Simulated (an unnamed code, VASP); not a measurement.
# BaTiO3: VASP beside the unnamed code

```
CELL_PARAMETERS angstrom
4.02885 0.00000 0.00000
0.00000 4.02885 0.00000
0.00000 0.00000 4.02885
ATOMIC_POSITIONS crystal
Ba 0.50011 0.50000 0.50000
Ti 0.00423 0.00000 0.00000
O 0.49312 0.00000 0.00000
O 0.99662 0.50000 0.00000
O 0.99662 0.00000 0.50000
```

Change from the starting cell: mode 1 frozen in at -0.028 Å, equal normal strain along x, y and z +0.0000.

Alike in both runs: task single point; functional PBE; k mesh 8 × 8 × 8; occupations gaussian, width 0.05 eV; no spin polarisation; Hubbard terms Ti d U = 4.0 eV.

```csv
,VASP,unnamed code
version,VASP 6.6.1,unnamed code
potentials or method,"VASP PAW PBE potentials, release 64 (Ba_sv, Ti_sv, O)","scalar-relativistic, plane waves, PAW"
plane-wave cutoff (eV),520,520
valence electrons in the cell,40,40
```

The unnamed code gave:

* gap on the k mesh at the Fermi level (eV): 2.22
* least direct gap on the mesh (eV): 2.40
* pressure (GPa): 0.1
* traceless stress, the component that is largest in VASP (GPa): 0.16
* rms of the force components (eV/Å): 0.022

Question: Which values does VASP return?

Answer: gap on the k mesh at the Fermi level (eV): 2.17; least direct gap on the mesh (eV): 2.40; pressure (GPa): 3.6; traceless stress, the component that is largest in VASP (GPa): 0.20; rms of the force components (eV/Å): 0.035.

The programs project onto different local orbitals, so the same U acts differently, and such runs can settle in different states. Atom by atom the forces differ by 0.053 eV/Å (rms over components).

Spin-orbit coupling is off throughout.

Cost of the runs:

|  | VASP | unnamed code |
| --- | --- | --- |
| wall time | not given | 22 s |
| run on | 1 core | 2 threads |
| processor | AMD EPYC 7R13 (Zen 3) | Arm Neoverse N1 |
| launch command | `mpirun -np 1 vasp_std > vasp.out` | `dft run input.yaml --threads 2 --pin off --max-ram 4096MiB --backend cpu --events-out ev --progress --plain --runs-dir out` |

Each time is that of a single run on a shared host, so it is rough. A time includes anything else that the run computed. The unnamed code was a development build.
